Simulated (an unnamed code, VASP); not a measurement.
**Sn in VASP and in the unnamed code**

```
CELL_PARAMETERS angstrom
0.00000 2.41319 2.41319
2.41319 0.00000 2.41319
2.41319 2.41319 0.00000
ATOMIC_POSITIONS crystal
Sn 0.00000 0.00000 0.00000
```

Alike in both runs: task relaxation of cell and atoms; functional PBE; k mesh 16 × 16 × 16; occupations gaussian, width 0.1 eV; no spin polarisation.

|  | VASP | unnamed code |
| --- | --- | --- |
| version | VASP 6.6.1 | unnamed code |
| potentials or method | VASP PAW PBE potentials, release 64 (Sn_d) | scalar-relativistic, plane waves, PAW |
| plane-wave cutoff (eV) | 600 | 420 |
| valence electrons in the cell | 14 | 14 |

```tsv
	VASP	unnamed code	unnamed code less VASP
gap on the k mesh at the Fermi level, each at its own relaxed structure (eV)	none	none	-
relaxed volume (Å³/atom)	28.01	27.99	-0.025
relaxed length of the cell vector where the two differ most in proportion (Å)	3.409	3.408	-0.0010
```

A gap of «none» marks a metal or a gap that the smearing closes.

How long it took:

- unnamed code: 21 s of wall time on 1 thread of an Intel Xeon at 2.5 GHz (Skylake/Cascade Lake), started by `dft run input.yaml --threads 1 --pin off --max-ram 2560MiB --backend cpu --events-out ev --progress --plain --runs-dir out`.

Each run was timed once on a host shared with other jobs, which can slow it. The unnamed code's time covers its whole relaxation, of 3 steps. The unnamed code was a development build.
